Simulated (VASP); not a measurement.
Write the native input for VASP 6.6.1 that does the following.

```yaml
Task: single point
Functional: PBE
Potentials_or_basis: VASP PAW PBE potentials, release 64 (Fe, Pt)
Cutoff: 520 eV
k_mesh: 18 × 18 × 8
Occupations: gaussian, width 0.15 eV
Spin: collinear spin, ferromagnetic start
Starting_moments: "[3.08, 3.08, 0.35] μB"
Dipole_correction: no
Further_INCAR_settings: ALGO = Normal; EDIFF = 1e-06; NBANDS = 24
```

The structure of Fe2Pt lies in POSCAR:

```
Fe2Pt
1.0
    2.7594431263      0.0000000000      0.0000000000
   -1.3797215632      2.3897478477      0.0000000000
    0.0000000000      0.0000000000      5.2623640944
Fe Pt
2 1
Direct
    0.3333333333      0.6666666667      0.6505387841
    0.6666666667      0.3333333333      0.3494612159
    0.0000000000      0.0000000000      0.0000000000
```

This cell differs from its parent crystal: strain -0.1500 x Voigt [0, 0, 1, 0, 0, 0].

These files were run (other wordings do the same):

INCAR

```
PREC     = Accurate       # precision mode
ENCUT    = 520            # plane-wave cutoff, eV
EDIFF    = 1E-6           # SCF threshold, eV
ISMEAR   = 0              # smearing method
SIGMA    = 0.15           # smearing width, eV
LREAL    = F              # projectors in reciprocal space
LASPH    = T              # aspherical terms in the spheres
NELM     = 150            # most SCF steps
ALGO     = Normal         # electronic algorithm
ISIF     = 2              # what is computed and relaxed
LWAVE    = F              # write WAVECAR
LCHARG   = T              # write CHGCAR
ISPIN    = 2              # spin polarisation
MAGMOM   = 3.08 3.08 0.35 # initial moments
LORBIT   = 11             # projections on sites
LMAXMIX  = 4              # l up to which the mixer works
GGA      = PE             # functional
LELF     = T              # ELF
LVHAR    = T            
NBANDS   = 24             # bands
```

KPOINTS

```
regular mesh
0
Gamma
  18 18 8
```

Potentials or basis: VASP PAW PBE potentials, release 64 (Fe, Pt).

Run with:

```bash
$ cat potpaw_PBE.64/Fe/POTCAR potpaw_PBE.64/Pt/POTCAR > POTCAR
$ mpirun -np 1 vasp_std > vasp.out
```

Results of the run:

| Property | Result |
| --- | --- |
| Pressure | 46.9 GPa |
| Largest force | 1.405 eV/Å |
| Net moment | 4.67 μB per cell |
| Site moments | Fe +2.20; Pt +0.20 μB |
| Valence electrons inside the program's atomic spheres | Fe 7.51; Pt 9.78 |

Caveat: the cell differs from its parent crystal (strain -0.1500 x Voigt [0, 0, 1, 0, 0, 0]); the stress differs along the axes, from 32 to 77 GPa; forces of over 1 eV/Å act on the atoms, so gaps and moduli don't describe the material at rest.

Wall time 10 min on 1 thread of Intel Xeon 8481C, with other jobs on the host, peak memory 0.44 GiB.
